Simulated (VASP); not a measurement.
# NaCl (Fm-3m) in VASP: notebook

NaCl is run at these levels: LDA; tasks: relaxation of volume and atoms at fixed shape, single point.

Program: VASP 6.6.1. These are calculated values, not measurements. Logs are shortened: lines on timing, memory, paths and dates and some standing lists are left out, and cuts for length are marked.

## 1. The cell of the first run

Symmetry: Fm-3m, No. 225, cubic system. The conventional cell has a = 5.620 Å, b = 5.620 Å, c = 5.620 Å, α = 90.00°, β = 90.00°, γ = 90.00°. Within 3.7 Å of Na (site symmetry m-3m) lie 6 Cl at 2.81 Å. Cl (site symmetry m-3m) has 6 Na at 2.81 Å within 3.7 Å.

## 2. Relaxation of volume and atoms at fixed shape, LDA

INCAR

```
SYSTEM = NaCl
ALGO = Normal
EDIFF = 1E-7
EDIFFG = -0.03
ENCUT = 500
GGA_COMPAT = .FALSE.
IBRION = 2
ISIF = 8
ISMEAR = -1
LASPH = .TRUE.
LCHARG = .FALSE.
LREAL = .FALSE.
LWAVE = .FALSE.
NELM = 120
NELMIN = 4
NSW = 60
PREC = Accurate
SIGMA = 0.01
```

KPOINTS

```
k-points
0
G
  7 7 7
  0 0 0
```

POSCAR

```
NaCl
1.0
    0.0000000000      2.8100000000      2.8100000000
    2.8100000000      0.0000000000      2.8100000000
    2.8100000000      2.8100000000      0.0000000000
Na Cl
1 1
Direct
    0.0000000000      0.0000000000      0.0000000000
    0.5000000000      0.5000000000      0.5000000000
```

Potentials or basis: VASP PAW LDA potentials, release 64 (Na_pv, Cl).

The run is started by

```console
cat potpaw_LDA.64/Na_pv/POTCAR potpaw_LDA.64/Cl/POTCAR > POTCAR
mpirun -np 1 vasp_std > vasp.out
```

OUTCAR:

```text
SYSTEM = NaCl
   EDIFF = 1E-7
   EDIFFG = -0.03
   ENCUT = 500
   IBRION = 2
   ISIF = 8
   ISMEAR = -1
   LASPH = .TRUE.
   LREAL = .FALSE.
   NELM = 120
   NELMIN = 4
   NSW = 60
   PREC = Accurate

 ion  position               nearest neighbor table
   1  0.000  0.000  0.000-
   2  0.500  0.500  0.500-

  LATTYP: Found a face centered cubic cell.
 ALAT       =     5.6200000000

  Lattice vectors:

 A1 = (   0.0000000000,   2.8100000000,   2.8100000000)
 A2 = (   2.8100000000,   0.0000000000,   2.8100000000)
 A3 = (   2.8100000000,   2.8100000000,   0.0000000000)

Analysis of symmetry for initial positions (statically):
=====================================================================
 Subroutine PRICEL returns:
 Original cell was already a primitive cell.

 Routine SETGRP: Setting up the symmetry group for a
 face centered cubic supercell.

 Subroutine GETGRP returns: Found 48 space group operations
 (whereof 48 operations were pure point group operations)
 out of a pool of 48 trial point group operations.

The static configuration has the point symmetry O_h .

Analysis of symmetry for dynamics (positions and initial velocities):
=====================================================================
 Subroutine PRICEL returns:
 Original cell was already a primitive cell.

 Routine SETGRP: Setting up the symmetry group for a
 face centered cubic supercell.

 Subroutine GETGRP returns: Found 48 space group operations
 (whereof 48 operations were pure point group operations)
 out of a pool of 48 trial point group operations.

The dynamic configuration has the point symmetry O_h .

 Subroutine INISYM returns: Found 48 space group operations
 (whereof 48 operations are pure point group operations),
 and found     1 'primitive' translations

----------------------------------------------------------------------------------------

                                     Primitive cell

  volume of cell :      44.3761

  direct lattice vectors                    reciprocal lattice vectors
     0.000000000  2.810000000  2.810000000    -0.177935943  0.177935943  0.177935943
     2.810000000  0.000000000  2.810000000     0.177935943 -0.177935943  0.177935943
     2.810000000  2.810000000  0.000000000     0.177935943  0.177935943 -0.177935943

  length of vectors
     3.973940110  3.973940110  3.973940110     0.308194094  0.308194094  0.308194094

  position of ions in fractional coordinates (direct lattice)
     0.000000000  0.000000000  0.000000000
     0.500000000  0.500000000  0.500000000

  ion indices of the primitive-cell ions
   primitive index   ion index
                 1           1
                 2           2

----------------------------------------------------------------------------------------

 KPOINTS: k-points

Automatic generation of k-mesh.
 Grid dimensions read from file:
 generate k-points for:    7    7    7

 Generating k-lattice:

  Cartesian coordinates                     Fractional coordinates (reciprocal lattice)
    -0.025419420  0.025419420  0.025419420     0.142857143  0.000000000  0.000000000
     0.025419420 -0.025419420  0.025419420     0.000000000  0.142857143  0.000000000
     0.025419420  0.025419420 -0.025419420     0.000000000  0.000000000  0.142857143

  Length of vectors
     0.044027728  0.044027728  0.044027728

  Shift w.r.t. Gamma in fractional coordinates (k-lattice)
     0.000000000  0.000000000  0.000000000

 Subroutine IBZKPT returns following result:
 ===========================================

 Found     20 irreducible k-points:

 Following reciprocal coordinates:
            Coordinates               Weight
  0.000000  0.000000  0.000000      1.000000
  0.142857  0.000000  0.000000      8.000000
  0.285714  0.000000  0.000000      8.000000
  0.428571  0.000000  0.000000      8.000000
  0.142857  0.142857  0.000000      6.000000
  0.285714  0.142857  0.000000     24.000000
[... 12 lines left out ...]
 -0.428571  0.428571  0.142857     24.000000
 -0.285714  0.428571  0.142857     24.000000
   k-points           NKPTS =     20   k-points in BZ     NKDIM =     20   number of bands    NBANDS=     11
   number of dos      NEDOS =    301   number of ions     NIONS =      2
   total plane-waves  NPLWV =  27000
   dimension x,y,z NGX =    30 NGY =   30 NGZ =   30
   dimension x,y,z NGXF=    60 NGYF=   60 NGZF=   60
   ions per type =               1   1
   NGX,Y,Z   is equivalent  to a cutoff of  12.55, 12.55, 12.55 a.u.
   NGXF,Y,Z  is equivalent  to a cutoff of  25.10, 25.10, 25.10 a.u.
 SYSTEM =  NaCl
   PREC   = accura    normal or accurate (medium, high low for compatibility)
   ISTART =      0    job   : 0-new  1-cont  2-samecut
   ICHARG =      2    charge: 1-file 2-atom 10-const
   ISPIN  =      1    spin polarized calculation?
   LNONCOLLINEAR =      F non collinear calculations
   LSORBIT =      F    spin-orbit coupling
   LASPH  =      T    aspherical Exc in radial PAW
   ENCUT  =  500.0 eV  36.75 Ry    6.06 a.u.   7.25  7.25  7.25*2*pi/ulx,y,z
   NELM   =    120;   NELMIN=  4; NELMDL= -5     # of ELM steps
   EDIFF  = 0.1E-06   stopping-criterion for ELM
   LREAL  =      F    real-space projection
   EDIFFG = -.3E-01   stopping-criterion for IOM
   NSW    =     60    number of steps for IOM
   IBRION =      2    ionic relax: 0-MD 1-quasi-New 2-CG
   NFREE  =      1    steps in history (QN), initial steepest desc. (CG)
   ISIF   =      8    stress and relaxation
   ISYM   =      2    0-nonsym 1-usesym 2-fastsym
   POTIM  = 0.5000    time-step for ionic-motion
   TEBEG  =    0.0;   TEEND  =   0.0 temperature during run
   PSTRESS=    0.0 pullay stress
   NELECT =      14.0000    total number of electrons
   NUPDOWN=      -1.0000    fix difference up-down
   EMIN   =  10.00;   EMAX   =-10.00  energy-range for DOS
   EFERMI =   0.00;   METHOD = LEGACY
   ISMEAR =    -1;   SIGMA  =   0.01  broadening in eV -4-tet -1-fermi 0-gaus
   EFERMI_NEDOS =   21; number of points for ismear=-14 and -15
   IALGO  =     38    algorithm
   IMIX   =      4    mixing-type and parameters
     AMIX     =   0.40;   BMIX     =  1.00
     AMIX_MAG =   1.60;   BMIX_MAG =  1.00
  volume/ion in A,a.u.               =      22.19       149.73
  Fermi-wavevector in a.u.,A,eV,Ry     =   1.114469  2.106040 16.898985  1.242040
  Thomas-Fermi vector in A             =   2.251064
   LORBIT       =      0    0 simple, 1 ext, 2 COOP (PROOUT), +10 PAW based schemes
   GGA     = CA    functional components
   LHFCALC =     F    Hartree Fock is set to
   AEXX    =    0.0000 exact exchange contribution
   IVDW    =     0    specifies the selected vdW correction
   LEPSILON=     F    determine dielectric tensor
   LRPA    =     F    only Hartree local field effects (RPA)
 conjugate gradient relaxation of ions
 non-spin polarized calculation
  energy-cutoff  :      500.00
  volume of cell :       44.38
 maximum number of plane-waves:      1143
 NGX is ok and might be reduce to    30

--------------------------------------- Ionic step        1  -------------------------------------------

 number of electron      14.0000005 magnetization

 Free energy of the ion-electron system (eV)
  ---------------------------------------------------
  ext. energy  EPLUGINS =         0.00000000
  ---------------------------------------------------
  free energy    TOTEN  =        -7.36297474 eV

  energy without entropy =       -7.36297474  energy(sigma->0) =       -7.36297474

------------------------ aborting loop because EDIFF is reached ----------------------------------------

  FORCE on cell =-STRESS in cart. coord.  units (eV):
  Direction    XX          YY          ZZ          XY          YZ          ZX
  --------------------------------------------------------------------------------------
  -------------------------------------------------------------------------------------
  Total       -0.6256617     -0.6256617     -0.6256617      0.0000000      0.0000000     -0.0000000
  in kB      -22.5892166    -22.5892166    -22.5892166      0.0000000      0.0000000     -0.0000000
  external PRESSURE =     -22.5892166 kB  Pullay stress =       0.0000000 kB

 VOLUME and BASIS-vectors are now :
 -----------------------------------------------------------------------------
  energy-cutoff  :      500.00
  volume of cell :       44.38
      direct lattice vectors                 reciprocal lattice vectors
     0.000000000  2.810000000  2.810000000    -0.177935943  0.177935943  0.177935943
     2.810000000  0.000000000  2.810000000     0.177935943 -0.177935943  0.177935943
     2.810000000  2.810000000  0.000000000     0.177935943  0.177935943 -0.177935943

 POSITION                                       TOTAL-FORCE (eV/Angst)
 -----------------------------------------------------------------------------------
      0.00000      0.00000      0.00000        -0.000000     -0.000000      0.000000
      2.81000      2.81000      2.81000         0.000000      0.000000     -0.000000
 -----------------------------------------------------------------------------------
    total drift:                               -0.000000      0.000000      0.000000

  FREE ENERGIE OF THE ION-ELECTRON SYSTEM (eV)
  ---------------------------------------------------
  free  energy   TOTEN  =        -7.3629747416 eV
[... 17 lines left out ...]
 VOLUME and BASIS-vectors are now :
 -----------------------------------------------------------------------------
  energy-cutoff  :      500.00
  volume of cell :       42.40
      direct lattice vectors                 reciprocal lattice vectors
     0.000000000  2.767592071  2.767592071    -0.180662463  0.180662463  0.180662463
     2.767592071  0.000000000  2.767592071     0.180662463 -0.180662463  0.180662463
     2.767592071  2.767592071  0.000000000     0.180662463  0.180662463 -0.180662463

 POSITION                                       TOTAL-FORCE (eV/Angst)
 -----------------------------------------------------------------------------------
      2.76759      2.76759      0.00000        -0.000000     -0.000000     -0.000000
      2.76759      2.76759      2.76759         0.000000      0.000000      0.000000
 -----------------------------------------------------------------------------------
    total drift:                                0.000000      0.000000      0.000000

  FREE ENERGIE OF THE ION-ELECTRON SYSTEM (eV)
  ---------------------------------------------------
  free  energy   TOTEN  =        -7.3843621072 eV

  energy  without entropy=       -7.3843621072  energy(sigma->0) =       -7.38436211

--------------------------------------- Ionic step        3  -------------------------------------------

 number of electron      13.9999993 magnetization

 Free energy of the ion-electron system (eV)
  ---------------------------------------------------
  ext. energy  EPLUGINS =         0.00000000
  ---------------------------------------------------
  free energy    TOTEN  =        -7.39029778 eV

  energy without entropy =       -7.39029778  energy(sigma->0) =       -7.39029778

 E-fermi :  -0.1244     XC(G=0):  -9.1242

 val. band max:       -0.3782172296   @ k =   0.0000   0.0000   0.0000
 cond. band min:       4.6894210579   @ k =   0.0000   0.0000   0.0000
 fundamental gap:      5.0676382876
 Fermi energy:        -0.1243917062

 k-point     1 :       0.0000    0.0000    0.0000
  band No.  band energies     occupation
      1     -21.0096      2.00000
      2     -21.0096      2.00000
      3     -21.0096      2.00000
      4     -13.1935      2.00000
      5      -0.3782      2.00000
      6      -0.3782      2.00000
      7      -0.3782      2.00000
      8       4.6894      0.00000
      9      10.5491      0.00000
     10      10.5491      0.00000
     11      10.5491      0.00000

 k-point     2 :       0.1429    0.0000    0.0000
  band No.  band energies     occupation
      1     -21.0188      2.00000
      2     -21.0102      2.00000
      3     -21.0102      2.00000
      4     -13.1107      2.00000
      5      -0.9490      2.00000
      6      -0.4447      2.00000
      7      -0.4447      2.00000
      8       5.3830      0.00000
      9       9.8839      0.00000
     10      10.8177      0.00000
     11      10.8177      0.00000

 k-point     3 :       0.2857    0.0000    0.0000
  band No.  band energies     occupation
      1     -21.0391      2.00000
      2     -21.0116      2.00000
      3     -21.0116      2.00000
      4     -12.9165      2.00000
      5      -1.9490      2.00000
      6      -0.5872      2.00000
      7      -0.5872      2.00000
      8       6.4199      0.00000
      9       9.5994      0.00000
     10      10.8530      0.00000
     11      10.8530      0.00000
[... 249 lines left out ...]
 VOLUME and BASIS-vectors are now :
 -----------------------------------------------------------------------------
  energy-cutoff  :      500.00
  volume of cell :       40.92
      direct lattice vectors                 reciprocal lattice vectors
     0.000000000  2.734970218  2.734970218    -0.182817347  0.182817347  0.182817347
     2.734970218  0.000000000  2.734970218     0.182817347 -0.182817347  0.182817347
     2.734970218  2.734970218  0.000000000     0.182817347  0.182817347 -0.182817347

 POSITION                                       TOTAL-FORCE (eV/Angst)
 -----------------------------------------------------------------------------------
      0.00000      0.00000      0.00000         0.000000      0.000000      0.000000
      2.73497      2.73497      2.73497        -0.000000     -0.000000     -0.000000
 -----------------------------------------------------------------------------------
    total drift:                               -0.000000      0.000000      0.000000

  FREE ENERGIE OF THE ION-ELECTRON SYSTEM (eV)
  ---------------------------------------------------
  free  energy   TOTEN  =        -7.3902977769 eV

  energy  without entropy=       -7.3902977769  energy(sigma->0) =       -7.39029778

 reached required accuracy - stopping structural energy minimisation
```

Run time: 20 s. Hardware: 1 thread of Intel Xeon 8481C, shared host; peak memory 0.14 GiB.

Results:

```yaml
Free_energy: -7.3903 eV
Relaxed_volume: 20.46 Å³/atom
Relaxed_cell: a = 3.868 Å, b = 3.868 Å, c = 3.868 Å, α = 60.00°, β = 60.00°, γ = 60.00°
Space_group_after_relaxing_to_0.1_Å: Fm-3m (No. 225)
Energy_gained_by_relaxing: 13.7 meV/atom
Ionic_steps: 3
Pressure_after_relaxing: -0.1 GPa
Band_gap_on_the_k_mesh: 5.07 eV
```

Step by step:
```
step  energy change (eV)  largest force (eV/Å)  pressure (GPa)  volume (Å³)
   1              0.0000                0.0000           -2.26        44.38
   2             -0.0214                0.0000           -1.15        42.40
   3             -0.0273                0.0000           -0.10        40.92
```

Final structure:
```
Na Cl
1.0
     0.00000    2.73497    2.73497
     2.73497    0.00000    2.73497
     2.73497    2.73497    0.00000
Na Cl
1 1
Direct
  0.00000 0.00000 0.00000
  0.50000 0.50000 0.50000
```

## 3. Single point, LDA

This run uses another cell than the first one, of 20.40 Å³/atom.

INCAR

```
PREC = Accurate ; ENCUT = 500
EDIFF = 1E-6 ; ISMEAR = -1
SIGMA = 0.01 ; LREAL = F
LASPH = T ; NELM = 120
ALGO = Normal ; ISIF = 2
LWAVE = F ; LCHARG = F
NBANDS = 14 ; GGA_COMPAT = F
```

KPOINTS

```
Automatic mesh
0
Gamma
  7 7 7
```

POSCAR

```
NaCl
1.0
    0.0000000000      2.7322094355      2.7322094355
    2.7322094355      0.0000000000      2.7322094355
    2.7322094355      2.7322094355      0.0000000000
Na Cl
1 1
Direct
    0.0000000000      0.0000000000      0.0000000000
    0.5000000000      0.5000000000      0.5000000000
```

Potentials or basis: VASP PAW LDA potentials, release 64 (Na_pv, Cl).

The run is started by

```console
cat potpaw_LDA.64/Na_pv/POTCAR potpaw_LDA.64/Cl/POTCAR > POTCAR
mpirun -np 1 vasp_std > vasp.out
```

Wall time 7.6 s (1 thread of Intel Xeon 8481C, shared host); peak memory 0.14 GiB.

Results (log left out):

| Property | Result |
| --- | --- |
| Free energy | -7.3890 eV |
| Pressure | 0.0 GPa |
| Band gap on the k mesh | 5.08 eV |

Levels at points of the mesh, in eV from the valence-band top:
| k point | band 3 | band 4 | band 5 | band 6 | band 7 | band 8 | band 9 | band 10 | band 11 | band 12 |
| --- | --- | --- | --- | --- | --- | --- | --- | --- | --- | --- |
| (0.00, 0.00, 0.00) | -20.63 | -12.82 | 0.00 | 0.00 | 0.00 | 5.08 | 10.93 | 10.93 | 10.93 | 13.29 |
